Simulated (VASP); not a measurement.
Here is a VASP 6.6.1 calculation.

Contents of POSCAR:

```
Li33Cl32
1.0
   10.1327090000      0.0000000000      0.0000000000
    0.0000000000     10.1327090000      0.0000000000
    0.0000000000      0.0000000000     10.1327090000
Cl Li
32 33
Direct
    0.2466630000      0.9979210000      0.9983200000
    0.2438820000      0.9939790000      0.4983000000
    0.2439850000      0.4977020000      0.9947060000
    0.2267260000      0.4926050000      0.4928050000
    0.7488170000      0.9981410000      0.9986030000
    0.7513870000      0.0017620000      0.4987370000
    0.7514980000      0.4981580000      0.0025510000
    0.7696630000      0.5036660000      0.5037740000
    0.9976500000      0.2468740000      0.9984100000
    0.9938190000      0.2442650000      0.4982740000
    0.9978380000      0.7490410000      0.9986230000
    0.0017230000      0.7517180000      0.4987830000
    0.4975580000      0.2442430000      0.9945340000
    0.4919710000      0.2259390000      0.4928180000
    0.4980050000      0.7516900000      0.0024710000
    0.5029610000      0.7688350000      0.5038470000
    0.9975380000      0.9978810000      0.2474420000
    0.9978280000      0.9981410000      0.7495800000
    0.9940080000      0.4977380000      0.2447440000
    0.0017620000      0.4981690000      0.7522880000
    0.4975320000      0.9939920000      0.2446280000
    0.4979890000      0.0017140000      0.7521720000
    0.4919620000      0.4926440000      0.2273230000
    0.5029980000      0.5036880000      0.7702910000
    0.2482440000      0.2483150000      0.2490210000
    0.2483580000      0.2485580000      0.7464420000
    0.2482770000      0.7460980000      0.2490230000
    0.2495450000      0.7474530000      0.7480010000
    0.7456660000      0.2485710000      0.2491700000
    0.7470570000      0.2499090000      0.7478220000
    0.7472200000      0.7474290000      0.2503470000
    0.7471930000      0.7473030000      0.7479260000
    0.9976820000      0.9978910000      0.9984710000
    0.9976380000      0.9979370000      0.4985610000
    0.9977590000      0.4980410000      0.9985220000
    0.9980950000      0.4977670000      0.4983010000
    0.4977660000      0.9978770000      0.9983740000
    0.4975830000      0.9974430000      0.4983730000
    0.4975500000      0.4978750000      0.9987490000
    0.5675330000      0.5668980000      0.5681630000
    0.2473390000      0.2475730000      0.9969650000
    0.2338230000      0.2340630000      0.5009180000
    0.2476710000      0.7479960000      0.9986550000
    0.2532010000      0.7423600000      0.4985490000
    0.7477400000      0.2478780000      0.9985950000
    0.7415230000      0.2540320000      0.4985450000
    0.7482080000      0.7484660000      0.0000280000
    0.7616820000      0.7617770000      0.4956750000
    0.2473590000      0.9963940000      0.2481110000
    0.2476920000      0.9980340000      0.7484920000
    0.2339650000      0.5004420000      0.2346880000
    0.2535130000      0.4980150000      0.7427920000
    0.7477350000      0.9980660000      0.2484750000
    0.7481850000      0.9995030000      0.7489570000
    0.7419850000      0.4980230000      0.2543210000
    0.7618020000      0.4950610000      0.7626260000
    0.9962010000      0.2475650000      0.2481190000
    0.9978820000      0.2478870000      0.7485020000
    0.9978670000      0.7479930000      0.2484440000
    0.9992660000      0.7484660000      0.7489500000
    0.5002750000      0.2340330000      0.2344910000
    0.4977540000      0.2539580000      0.7423530000
    0.4978370000      0.7423070000      0.2540110000
    0.4949220000      0.7617360000      0.7623940000
    0.4292130000      0.4286350000      0.4298500000
```

The input INCAR.step1:

```
PREC = Accurate
ENCUT = 720
ISMEAR = -1
SIGMA = 0.05
LREAL = Auto
LASPH = True
NELM = 200
ISPIN = 2
MAGMOM = 0 0 0 0.111 0 0 0 0 0 0 0 0 0 0.111 0 0 0 0 0 0 0 0 0.111 0 0.111 0 0 0 0 0 0 0 0 0 0 0 0 0 0 0.111 0 0.111 0 0 0 0 0 0 0 0 0.111 0 0 0 0 0 0 0 0 0 0.111 0 0 0 0.111
ISYM = -1
NBANDS = 204
GGA = PE
ALGO = Normal
EDIFF = 1E-5
LWAVE = True
LCHARG = False
GGA_COMPAT = False
KPAR = 1
```

INCAR.step2

```
PREC = Accurate
ENCUT = 720
EDIFF = 1E-6
ISMEAR = -1
SIGMA = 0.05
LREAL = Auto
LASPH = True
NELM = 200
ALGO = Normal
ISIF = 2
LWAVE = False
LCHARG = False
ISPIN = 2
MAGMOM = 0 0 0 0.111 0 0 0 0 0 0 0 0 0 0.111 0 0 0 0 0 0 0 0 0.111 0 0.111 0 0 0 0 0 0 0 0 0 0 0 0 0 0 0.111 0 0.111 0 0 0 0 0 0 0 0 0.111 0 0 0 0 0 0 0 0 0 0.111 0 0 0 0.111
LORBIT = 11
METAGGA = R2SCAN
LMIXTAU = True
ISYM = -1
NBANDS = 204
ISTART = 1
GGA_COMPAT = False
KPAR = 1
```

Contents of KPOINTS:

```
explicit points
1
Reciprocal
  0.25000000   0.25000000   0.25000000 1
```

Potentials or basis: VASP PAW PBE potentials, release 64 (Cl, Li_sv).

The run is started by

```console
$ cat potpaw_PBE.64/Cl/POTCAR potpaw_PBE.64/Li_sv/POTCAR > POTCAR
$ cp INCAR.step1 INCAR
$ mpirun -np 4 vasp_std > vasp.out
$ cp INCAR.step2 INCAR
$ mpirun -np 4 vasp_std > vasp.out
```

What does it give for the net moment?

1.00 μB per cell.

Estimate the site moments.

Cl +0.00, +0.01, -0.00 (each value once); Li +0.00, +0.04, -0.00 (each value once) μB.

Estimate the largest force.

0.045 eV/Å.

Predict the band gap on the k mesh.

1.50 eV.

Stress tensor (GPa, compression positive):
```
1.68 0.14 0.14
0.14 1.68 0.13
0.14 0.13 1.70
```

Caveat: the PAW data sets were made with another functional, which shifts forces and pressure a little.

The r2SCAN single point behind this (65 atoms in its input) took 16 min (wall time) on 4 MPI ranks of Intel Xeon Platinum 8488C (Sapphire Rapids). The host was shared, so the time is rough.
